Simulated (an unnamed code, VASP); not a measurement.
# MgSe: VASP beside the unnamed code

The input INCAR:

```
  PREC = Accurate
  ENCUT = 600
  EDIFF = 1E-6
  ISMEAR = 0
  SIGMA = 0.02
  LREAL = False
  LASPH = True
  NELM = 120
  ALGO = Normal
  ISIF = 2
  LWAVE = False
  LCHARG = True
  GGA = CA
  LELF = True
  LVHAR = True
  NBANDS = 11
  GGA_COMPAT = False
```

Contents of KPOINTS:

```
Automatic mesh
0
Gamma
  8 8 8
```

File POSCAR:

```
MgSe
1.0
    0.0000000000      2.9357681400      2.9357681400
    2.9357681400      0.0000000000      2.9357681400
    2.9357681400      2.9357681400      0.0000000000
Mg Se
1 1
Direct
    0.0000000000      0.0000000000      0.0000000000
    0.2500000000      0.2500000000      0.2500000000
```

Input for the unnamed code:

```yaml
crystal:
  lattice:
    - [0.0, 2.93576814, 2.93576814]
    - [2.93576814, 0.0, 2.93576814]
    - [2.93576814, 2.93576814, 0.0]
  atoms:
    - { symbol: Mg, position: [0.0, 0.0, 0.0] }
    - { symbol: Se, position: [0.25, 0.25, 0.25] }
basis:
  ecutwfc: 420
kpoints:
  mp_grid: { grid: [8, 8, 8] }
  band_path:
    path:
      - [[0.0, 0.0, 0.0], [-0.5, -0.5, 0.0], [-0.375, -0.375, 0.25]]
      - [[-0.375, 0.0, 0.375], [0.0, 0.0, 0.0], [0.0, 0.0, 0.5], [-0.5, -0.25, 0.25], [-0.5, -0.5, 0.0]]
    npoints: 10
hamiltonian:
  xc: lda
  pseudopotentials: { kind: paw, paw: { folder: soft_1 } }
scf:
  occupations: { method: gaussian, width: 0.02 }
  n_extra_bands: 7
output:
  forces: true
  stress: true
  eigenvalues: true
```

Alike in both runs: task single point; functional LDA; k mesh 8 × 8 × 8; occupations gaussian, width 0.02 eV; no spin polarisation.

```csv
,VASP,unnamed code
version,VASP 6.6.1,unnamed code
potentials or method,"VASP PAW LDA potentials, release 64 (Mg, Se), cutoff 600 eV","scalar-relativistic, plane waves, PAW"
valence electrons in the cell,8,26
```

The unnamed code gave:

* gap on the k mesh at the Fermi level (eV): 2.55
* least direct gap on the mesh (eV): 2.55
* pressure (GPa): 0.0

Problem. What did VASP give for the same quantities?

Solution. gap on the k mesh at the Fermi level (eV): 2.57; least direct gap on the mesh (eV): 2.57; pressure (GPa): -0.2.

The unnamed code warns that its potentials were made for another functional, while VASP's fit it. LDA's correlation is that of Perdew and Zunger in VASP and of Perdew and Wang (1992) in the unnamed code. VASP's potentials hold 8 valence electrons a cell and the unnamed code's 26, so a difference there can come from the potentials and not from the codes.

Run times:

|  | VASP | unnamed code |
| --- | --- | --- |
| wall time | not given | 4.4 s |
| run on | 1 core | 2 threads |
| processor | Intel Xeon Platinum 8488C (Sapphire Rapids) | Intel Xeon Platinum 8259CL (Skylake/Cascade Lake) |
| launch command | `mpirun -np 1 vasp_std > vasp.out` | `dft run input.yaml --threads 2 --pin off --max-ram 5120MiB --backend cpu --events-out ev --progress --plain --runs-dir out` |

Each time is that of a single run on a host shared with other jobs, which can slow it. A time includes anything else that the run computed. The unnamed code was a development build. These times show the scale of the cost.
